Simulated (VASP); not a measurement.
# BW16 (a cell with a defect) in VASP: relaxation of the atoms with PBEsol

Aim: the relaxation of the atoms of BW16 (a cell with a defect) with PBEsol.

Program: VASP 6.6.1. These are calculated values, not measurements. Logs are shortened: lines on timing, memory, paths and dates and some standing lists are left out, and cuts for length are marked.

### 1 The cell of the first run

The cell holds a defect, 17 atoms: a = 6.320 Å, b = 6.320 Å, c = 6.320 Å, α = 90.00°, β = 90.00°, γ = 90.00°.

### 2 Relaxation of the atoms, PBEsol

Input file INCAR:

```
ALGO = Normal
EDIFF = 1E-6
EDIFFG = -0.03
ENCUT = 520
GGA = PS
IBRION = 2
ISIF = 2
ISMEAR = 0
KPAR = 4
LASPH = True
LCHARG = False
LREAL = Auto
LWAVE = False
NELM = 80
NSW = 80
PREC = Accurate
SIGMA = 0.1
```

Input file KPOINTS:

```
k-points
0
Gamma
  3 3 3
```

Input file POSCAR:

```
BW16
1.0
    6.3200000000      0.0000000000      0.0000000000
    0.0000000000      6.3200000000      0.0000000000
    0.0000000000      0.0000000000      6.3200000000
W B
16 1
Direct
    0.0000000000      0.0000000000      0.0000000000
    0.5000000000      0.0000000000      0.0000000000
    0.0000000000      0.5000000000      0.0000000000
    0.0000000000      0.0000000000      0.5000000000
    0.2500000000      0.2500000000      0.2500000000
    0.5000000000      0.5000000000      0.0000000000
    0.5000000000      0.0000000000      0.5000000000
    0.7500000000      0.2500000000      0.2500000000
    0.0000000000      0.5000000000      0.5000000000
    0.2500000000      0.7500000000      0.2500000000
    0.2500000000      0.2500000000      0.7500000000
    0.5000000000      0.5000000000      0.5000000000
    0.7500000000      0.7500000000      0.2500000000
    0.7500000000      0.2500000000      0.7500000000
    0.2500000000      0.7500000000      0.7500000000
    0.7500000000      0.7500000000      0.7500000000
    0.4920029000      0.3766190000      0.2604253000
```

Potentials or basis: VASP PAW PBE potentials, release 64 (W_sv, B).

Command:

```bash
$ cat potpaw_PBE.64/W_sv/POTCAR potpaw_PBE.64/B/POTCAR > POTCAR
$ mpirun -np 4 vasp_std > vasp.out
```

OUTCAR:

```text
EDIFF = 1E-6
   EDIFFG = -0.03
   ENCUT = 520
   GGA = PS
   IBRION = 2
   ISIF = 2
   ISMEAR = 0
   LASPH = True
   LREAL = Auto
   NELM = 80
   NSW = 80
   PREC = Accurate

 ion  position               nearest neighbor table
   1  0.000  0.000  0.000-   5 2.74   8 2.74  10 2.74  11 2.74  13 2.74  14 2.74  15 2.74  16 2.74
                             4 3.16   2 3.16   3 3.16   4 3.16   3 3.16   2 3.16
   2  0.500  0.000  0.000-   5 2.74   8 2.74  10 2.74  11 2.74  13 2.74  14 2.74  15 2.74  16 2.74
                             6 3.16   7 3.16   1 3.16   7 3.16   6 3.16   1 3.16
   3  0.000  0.500  0.000-   5 2.74   8 2.74  10 2.74  11 2.74  13 2.74  14 2.74  15 2.74  16 2.74
                             6 3.16   1 3.16   9 3.16   9 3.16   1 3.16   6 3.16
   4  0.000  0.000  0.500-   5 2.74   8 2.74  10 2.74  11 2.74  13 2.74  14 2.74  15 2.74  16 2.74
                             7 3.16   1 3.16   9 3.16   1 3.16   9 3.16   7 3.16
   5  0.250  0.250  0.250-  17 1.73   2 2.74   3 2.74   4 2.74   6 2.74   7 2.74   9 2.74  12 2.74
                             1 2.74  11 3.16   8 3.16  10 3.16  11 3.16  10 3.16   8 3.16
   6  0.500  0.500  0.000-  17 1.82   8 2.74  10 2.74  11 2.74  13 2.74  14 2.74  15 2.74  16 2.74
                             5 2.74  12 3.16   2 3.16   3 3.16  12 3.16   2 3.16   3 3.16
   7  0.500  0.000  0.500-   5 2.74   8 2.74  10 2.74  11 2.74  13 2.74  14 2.74  15 2.74  16 2.74
                            17 2.82  12 3.16   2 3.16   4 3.16   2 3.16  12 3.16   4 3.16
   8  0.750  0.250  0.250-  17 1.82   2 2.74   3 2.74   4 2.74   6 2.74   7 2.74   9 2.74  12 2.74
                             1 2.74  13 3.16  14 3.16   5 3.16  14 3.16  13 3.16   5 3.16
   9  0.000  0.500  0.500-   5 2.74   8 2.74  10 2.74  11 2.74  13 2.74  14 2.74  15 2.74  16 2.74
                             4 3.16  12 3.16   3 3.16   3 3.16   4 3.16  12 3.16
  10  0.250  0.750  0.250-   1 2.74   2 2.74   3 2.74   4 2.74   6 2.74   7 2.74   9 2.74  12 2.74
                            17 2.81  13 3.16  15 3.16   5 3.16  15 3.16   5 3.16  13 3.16
  11  0.250  0.250  0.750-   1 2.74   2 2.74   3 2.74   4 2.74   6 2.74   7 2.74   9 2.74  12 2.74
                             5 3.16  14 3.16  15 3.16   5 3.16  15 3.16  14 3.16
  12  0.500  0.500  0.500-  17 1.70   8 2.74  10 2.74  11 2.74  13 2.74  14 2.74  15 2.74  16 2.74
                             5 2.74   6 3.16   9 3.16   7 3.16   6 3.16   7 3.16   9 3.16
  13  0.750  0.750  0.250-   1 2.74   2 2.74   3 2.74   4 2.74   6 2.74   7 2.74   9 2.74  12 2.74
                            10 3.16   8 3.16  16 3.16  16 3.16   8 3.16  10 3.16
  14  0.750  0.250  0.750-   1 2.74   2 2.74   3 2.74   4 2.74   6 2.74   7 2.74   9 2.74  12 2.74
                            11 3.16   8 3.16  16 3.16   8 3.16  16 3.16  11 3.16
  15  0.250  0.750  0.750-   1 2.74   2 2.74   3 2.74   4 2.74   6 2.74   7 2.74   9 2.74  12 2.74
                            11 3.16  10 3.16  16 3.16  10 3.16  11 3.16  16 3.16
  16  0.750  0.750  0.750-   1 2.74   2 2.74   3 2.74   4 2.74   6 2.74   7 2.74   9 2.74  12 2.74
                            13 3.16  14 3.16  15 3.16  13 3.16  14 3.16  15 3.16
  17  0.492  0.377  0.260-  12 1.70   5 1.73   8 1.82   6 1.82  10 2.81   7 2.82

  LATTYP: Found a simple cubic cell.
 ALAT       =     6.3200000000

  Lattice vectors:

 A1 = (   6.3200000000,   0.0000000000,   0.0000000000)
 A2 = (   0.0000000000,   6.3200000000,   0.0000000000)
 A3 = (   0.0000000000,   0.0000000000,   6.3200000000)

Analysis of symmetry for initial positions (statically):
=====================================================================
 Subroutine PRICEL returns:
 Original cell was already a primitive cell.

 Routine SETGRP: Setting up the symmetry group for a
 simple cubic supercell.

 Subroutine GETGRP returns: Found  1 space group operations
 (whereof  1 operations were pure point group operations)
 out of a pool of 48 trial point group operations.

The static configuration has the point symmetry C_1 .

Analysis of symmetry for dynamics (positions and initial velocities):
=====================================================================
 Subroutine PRICEL returns:
 Original cell was already a primitive cell.

 Routine SETGRP: Setting up the symmetry group for a
 simple cubic supercell.

 Subroutine GETGRP returns: Found  1 space group operations
 (whereof  1 operations were pure point group operations)
 out of a pool of 48 trial point group operations.

The dynamic configuration has the point symmetry C_1 .

 Subroutine INISYM returns: Found  1 space group operations
 (whereof  1 operations are pure point group operations),
 and found     1 'primitive' translations

----------------------------------------------------------------------------------------

                                     Primitive cell

  volume of cell :     252.4360

  direct lattice vectors                    reciprocal lattice vectors
     6.320000000  0.000000000  0.000000000     0.158227848  0.000000000  0.000000000
     0.000000000  6.320000000  0.000000000     0.000000000  0.158227848  0.000000000
     0.000000000  0.000000000  6.320000000     0.000000000  0.000000000  0.158227848

  length of vectors
     6.320000000  6.320000000  6.320000000     0.158227848  0.158227848  0.158227848

  position of ions in fractional coordinates (direct lattice)
     0.000000000  0.000000000  0.000000000
     0.500000000  0.000000000  0.000000000
     0.000000000  0.500000000  0.000000000
     0.000000000  0.000000000  0.500000000
     0.250000000  0.250000000  0.250000000
     0.500000000  0.500000000  0.000000000
[... 9 lines left out ...]
     0.750000000  0.750000000  0.750000000
     0.492002900  0.376619000  0.260425300

  ion indices of the primitive-cell ions
   primitive index   ion index
[... 38 lines left out ...]

 Subroutine IBZKPT returns following result:
 ===========================================

 Found     14 irreducible k-points:

 Following reciprocal coordinates:
            Coordinates               Weight
  0.000000  0.000000  0.000000      1.000000
  0.333333  0.000000  0.000000      2.000000
  0.000000  0.333333  0.000000      2.000000
  0.000000  0.000000  0.333333      2.000000
  0.333333  0.333333  0.000000      2.000000
  0.000000  0.333333  0.333333      2.000000
  0.333333  0.000000  0.333333      2.000000
 -0.333333  0.333333  0.000000      2.000000
 -0.333333  0.000000  0.333333      2.000000
  0.000000 -0.333333  0.333333      2.000000
  0.333333  0.333333  0.333333      2.000000
 -0.333333  0.333333  0.333333      2.000000
 -0.333333 -0.333333  0.333333      2.000000
  0.333333 -0.333333  0.333333      2.000000
   k-points           NKPTS =     14   k-points in BZ     NKDIM =     14   number of bands    NBANDS=    136
   number of dos      NEDOS =    301   number of ions     NIONS =     17
   total plane-waves  NPLWV = 110592
   dimension x,y,z NGX =    48 NGY =   48 NGZ =   48
   dimension x,y,z NGXF=    96 NGYF=   96 NGZF=   96
   ions per type =              16   1
   NGX,Y,Z   is equivalent  to a cutoff of  12.63, 12.63, 12.63 a.u.
   NGXF,Y,Z  is equivalent  to a cutoff of  25.25, 25.25, 25.25 a.u.
 SYSTEM =  unknown system
   PREC   = accura    normal or accurate (medium, high low for compatibility)
   ISTART =      0    job   : 0-new  1-cont  2-samecut
   ICHARG =      2    charge: 1-file 2-atom 10-const
   ISPIN  =      1    spin polarized calculation?
   LNONCOLLINEAR =      F non collinear calculations
   LSORBIT =      F    spin-orbit coupling
   LASPH  =      T    aspherical Exc in radial PAW
   ENCUT  =  520.0 eV  38.22 Ry    6.18 a.u.  11.75 11.75 11.75*2*pi/ulx,y,z
   NELM   =     80;   NELMIN=  2; NELMDL= -5     # of ELM steps
   EDIFF  = 0.1E-05   stopping-criterion for ELM
   LREAL  =      T    real-space projection
   EDIFFG = -.3E-01   stopping-criterion for IOM
   NSW    =     80    number of steps for IOM
   IBRION =      2    ionic relax: 0-MD 1-quasi-New 2-CG
   NFREE  =      1    steps in history (QN), initial steepest desc. (CG)
   ISIF   =      2    stress and relaxation
   ISYM   =      2    0-nonsym 1-usesym 2-fastsym
   POTIM  = 0.5000    time-step for ionic-motion
   TEBEG  =    0.0;   TEEND  =   0.0 temperature during run
   PSTRESS=    0.0 pullay stress
   NELECT =     227.0000    total number of electrons
   NUPDOWN=      -1.0000    fix difference up-down
   EMIN   =  10.00;   EMAX   =-10.00  energy-range for DOS
   EFERMI =   0.00;   METHOD = LEGACY
   ISMEAR =     0;   SIGMA  =   0.10  broadening in eV -4-tet -1-fermi 0-gaus
   EFERMI_NEDOS =   21; number of points for ismear=-14 and -15
   IALGO  =     38    algorithm
   IMIX   =      4    mixing-type and parameters
     AMIX     =   0.40;   BMIX     =  1.00
     AMIX_MAG =   1.60;   BMIX_MAG =  1.00
  volume/ion in A,a.u.               =      14.85       100.21
  Fermi-wavevector in a.u.,A,eV,Ry     =   1.580155  2.986060 33.972251  2.496890
  Thomas-Fermi vector in A             =   2.680426
   LORBIT       =      0    0 simple, 1 ext, 2 COOP (PROOUT), +10 PAW based schemes
   GGA     = PS    functional components
   LHFCALC =     F    Hartree Fock is set to
   AEXX    =    0.0000 exact exchange contribution
   IVDW    =     0    specifies the selected vdW correction
   LEPSILON=     F    determine dielectric tensor
   LRPA    =     F    only Hartree local field effects (RPA)
 conjugate gradient relaxation of ions
 non-spin polarized calculation
 Gauss-broadening in eV      SIGMA  =   0.10
  energy-cutoff  :      520.00
  volume of cell :      252.44
 maximum number of plane-waves:      6859
   NGX = 23   NGY = 23   NGZ = 23

--------------------------------------- Ionic step        1  -------------------------------------------

 number of electron     227.0000009 magnetization

 Free energy of the ion-electron system (eV)
  ---------------------------------------------------
  ext. energy  EPLUGINS =         0.00000000
  ---------------------------------------------------
  free energy    TOTEN  =      -219.04401326 eV

  energy without entropy =     -219.01602477  energy(sigma->0) =     -219.03001901

------------------------ aborting loop because EDIFF is reached ----------------------------------------

  FORCE on cell =-STRESS in cart. coord.  units (eV):
  Direction    XX          YY          ZZ          XY          YZ          ZX
  --------------------------------------------------------------------------------------
  -------------------------------------------------------------------------------------
  Total       31.7377257     19.3540072     33.3794096      3.4019995      4.4800644      0.3347700
  in kB      201.4351005    122.8372952    211.8546489     21.5920361     28.4343695      2.1247402
  external PRESSURE =     178.7090149 kB  Pullay stress =       0.0000000 kB
[... 134 lines left out ...]
  FREE ENERGIE OF THE ION-ELECTRON SYSTEM (eV)
  ---------------------------------------------------
  free  energy   TOTEN  =      -223.2581819397 eV

  energy  without entropy=     -223.1958788103  energy(sigma->0) =     -223.22703038

[... ionic steps 4 to 36 ...]

--------------------------------------- Ionic step       37  -------------------------------------------

 number of electron     226.9999995 magnetization

------------------------ aborting loop because EDIFF is reached ----------------------------------------
[... 97 lines left out ...]
--------------------------------------- Ionic step       39  -------------------------------------------

 number of electron     226.9999995 magnetization

 Free energy of the ion-electron system (eV)
  ---------------------------------------------------
  ext. energy  EPLUGINS =         0.00000000
  ---------------------------------------------------
  free energy    TOTEN  =      -225.42793934 eV

  energy without entropy =     -225.37427546  energy(sigma->0) =     -225.40110740

 E-fermi :  11.5374     XC(G=0): -13.8809

 val. band max:       11.5353146993   @ k =   0.3333   0.0000   0.0000
 cond. band min:      11.5846243745   @ k =  -0.3333   0.0000   0.3333
 fundamental gap:      0.0493096753
 Fermi energy:        11.5373724061

 k-point     1 :       0.0000    0.0000    0.0000
  band No.  band energies     occupation
      1     -62.5336      2.00000
      2     -62.4633      2.00000
      3     -62.4633      2.00000
      4     -62.4537      2.00000
      5     -62.4196      2.00000
      6     -62.4110      2.00000
[... 1781 lines left out ...]
    124      13.4262      0.00000
    125      13.6356      0.00000
 [bands above 125 left out]

------------------------ aborting loop because EDIFF is reached ----------------------------------------

  FORCE on cell =-STRESS in cart. coord.  units (eV):
  Direction    XX          YY          ZZ          XY          YZ          ZX
  --------------------------------------------------------------------------------------
  -------------------------------------------------------------------------------------
  Total       10.6323352     10.6198848     32.1877067      0.0045372     -0.0032943      0.0002927
  in kB       67.4820095     67.4029889    204.2910698      0.0287969     -0.0209087      0.0018579
  external PRESSURE =     113.0586894 kB  Pullay stress =       0.0000000 kB
[... 32 lines left out ...]
  FREE ENERGIE OF THE ION-ELECTRON SYSTEM (eV)
  ---------------------------------------------------
  free  energy   TOTEN  =      -225.4279393378 eV

  energy  without entropy=     -225.3742754583  energy(sigma->0) =     -225.40110740

 reached required accuracy - stopping structural energy minimisation
```

Wall time 66 min (4 MPI ranks of Intel Xeon Platinum 8488C (Sapphire Rapids), shared host); peak memory 0.54 GiB.

Results:

| Property | Result |
| --- | --- |
| Free energy | -225.4279 eV |
| Energy gained by relaxing | 375.5 meV/atom |
| Ionic steps | 39 |
| Pressure after relaxing | 11.3 GPa |
| Largest force after relaxing | 0.025 eV/Å |
| Band gap on the k mesh | zero (an odd number of electrons rules out a gap without spin polarisation) |

Forces in eV/Å, atoms in the order of the input:
```
W    0.007  0.003 -0.002
W   -0.004  0.003 -0.007
W    0.002 -0.002  0.000
W    0.006  0.000 -0.004
W    0.012 -0.003 -0.002
W    0.011 -0.012  0.019
W   -0.004  0.000  0.001
W   -0.019 -0.010 -0.002
W    0.003  0.004 -0.008
W   -0.010 -0.003 -0.001
W   -0.003 -0.007 -0.003
W    0.011 -0.009 -0.004
W    0.006  0.007  0.000
W    0.003  0.014 -0.003
W    0.005  0.015  0.001
W   -0.006 -0.006  0.000
B   -0.018  0.006  0.015
```

Step by step:
```csv
step,energy change (eV),largest force (eV/Å),pressure (GPa)
1,0.0000,13.2338,17.87
2,2.9276,15.2409,27.49
3,-4.2142,1.8651,12.93
4,-4.2224,1.7799,12.88
5,-4.2231,1.7440,12.86
6,-4.5265,1.7911,12.28
7,-4.5723,0.9395,12.19
8,-4.6592,0.5474,12.13
9,-4.6615,0.6482,12.14
10,-4.7295,0.9561,12.17
11,-4.7367,1.0703,12.21
12,-4.8229,1.6471,12.16
13,-5.0665,2.6601,12.07
14,-4.7579,3.3377,12.94
15,-5.1130,2.9346,12.09
16,-5.1194,3.0558,12.13
17,-5.1353,3.0193,12.12
18,-5.1774,2.8785,12.13
19,-5.2295,2.4741,12.19
20,-5.1295,2.3766,12.61
21,-5.2345,2.3217,12.22
22,-5.2891,2.1143,12.17
23,-5.4385,1.5786,12.05
24,-5.6704,1.4109,11.87
25,-5.8556,3.9410,11.83
26,-5.9914,3.3527,11.71
27,-6.2564,1.6237,11.50
28,-6.1109,2.3613,11.75
29,-6.3096,0.8549,11.48
30,-6.3417,0.5298,11.40
31,-6.3677,0.6913,11.31
32,-6.3768,0.3196,11.31
33,-6.3795,0.2541,11.31
34,-6.3818,0.0988,11.31
35,-6.3825,0.2095,11.31
36,-6.3835,0.0489,11.31
37,-6.3836,0.0580,11.31
38,-6.3838,0.0427,11.30
39,-6.3839,0.0248,11.31
```

Final structure:
```
W B
1.0
     6.32000    0.00000    0.00000
     0.00000    6.32000    0.00000
     0.00000    0.00000    6.32000
W B
16 1
Direct
  0.99950 0.99270 0.00440
  0.49955 0.99273 0.99907
  0.99951 0.49275 0.99901
  0.99951 0.99274 0.49695
  0.25167 0.24497 0.25065
  0.49939 0.49291 0.94720
  0.49956 0.99276 0.50228
  0.74757 0.24497 0.25064
  0.99950 0.49270 0.50236
  0.25187 0.74054 0.25066
  0.23934 0.23261 0.75065
  0.49940 0.49284 0.55365
  0.74730 0.74050 0.25065
  0.75959 0.23251 0.75065
  0.23922 0.75289 0.75060
  0.75970 0.75297 0.75061
  0.49984 0.49251 0.25039
```

Caveat: the PAW data sets were made with another functional, which shifts forces and pressure a little; spin-orbit coupling is left out, which moves the levels of the heavy elements.

The gap in the log of VASP goes by the Fermi energy; the results here count the filled bands.